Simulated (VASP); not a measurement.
Input of a VASP 6.6.1 run:

INCAR

```
SYSTEM = TaTeSe
PREC = Accurate
ENCUT = 520
EDIFF = 1E-6
ISMEAR = 0
SIGMA = 0.1
LREAL = .FALSE.
LASPH = .TRUE.
NELM = 150
ALGO = Normal
ISIF = 2
LWAVE = .FALSE.
LCHARG = .FALSE.
MAGMOM = 0 0 0 0 0 0 0 0 0
LORBIT = 11
LSORBIT = .TRUE.
GGA_COMPAT = .FALSE.
LORBMOM = .TRUE.
LMAXMIX = 4
LDIPOL = .TRUE.
IDIPOL = 3
DIPOL = 0.5 0.5 0.500
GGA = PE
IVDW = 12
NBANDS = 36
```

KPOINTS

```
Automatic mesh
0
G
  15 15 1
  0 0 0
```

File POSCAR:

```
TaTeSe
1.0
    3.5491653544      0.0000000000      0.0000000000
   -1.7745826772      3.0736673591      0.0000000000
    0.0000000000      0.0000000000     32.0000000000
Ta Se Te
1 1 1
Direct
    0.0000000000      0.0000000000      0.5031628330
    0.3333333333      0.6666666667      0.5531095413
    0.6666666667      0.3333333333      0.4437276258
```

Potentials or basis: VASP PAW PBE potentials, release 64 (Ta_pv, Se, Te).

Launch:

```bash
$ cat potpaw_PBE.64/Ta_pv/POTCAR potpaw_PBE.64/Se/POTCAR potpaw_PBE.64/Te/POTCAR > POTCAR
$ mpirun -np 1 vasp_ncl > vasp.out
```

Task: Estimate the dispersion energy per atom.

Result: -0.341 eV.

Task: Predict the largest force.

Result: 0.068 eV/Å.

Task: What does it give for the net moment?

Result: 0.00 μB per cell.

Moments on the atoms (μB; x, y, z):
```
Ta  0.00 0.00 0.00
Se  0.00 0.00 0.00
Te  0.00 0.00 0.00
```

Cost: the PBE+D3(BJ) single point with spin-orbit coupling behind this (3 atoms in its input) took 28 min on one MPI rank of Intel Xeon 6975P-C (Granite Rapids). The host was shared with other jobs, which can slow a run.
